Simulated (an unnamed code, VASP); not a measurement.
**Mg2ZnO3 in VASP and in the unnamed code**

```
Mg Zn O
1.0
     3.03300    0.00000    0.00000
    -1.51650    2.62665    0.00000
     0.00000    0.00000    7.40332
Mg Zn O
2 1 3
Direct
  0.33333 0.66667 0.66580
  0.66667 0.33333 0.33420
  0.00000 0.00000 0.00000
  0.33333 0.66667 0.17262
  0.66667 0.33333 0.82738
  0.00000 0.00000 0.50000
```

Alike in both runs: task single point; functional PBEsol; k mesh 12 × 12 × 4; occupations gaussian, width 0.01 eV; no spin polarisation; Hubbard terms Zn d U = 1.0 eV.

|  | VASP | unnamed code |
| --- | --- | --- |
| version | VASP 6.6.1 | unnamed code |
| potentials or method | VASP PAW PBE potentials, release 64 (Mg, Zn, O), cutoff 520 eV | plane waves, PAW |
| valence electrons in the cell | 34 | 50 |

```tsv
	VASP	unnamed code	unnamed code less VASP
gap on the k mesh at the Fermi level (eV)	2.85	2.85	0.000
```

VASP's potentials were made for PBE, not for PBEsol. The programs project onto different local orbitals, so the same U acts differently, and such runs can settle in different states. VASP's potentials hold 34 valence electrons a cell and the unnamed code's 50, so a difference there can come from the potentials and not from the codes.
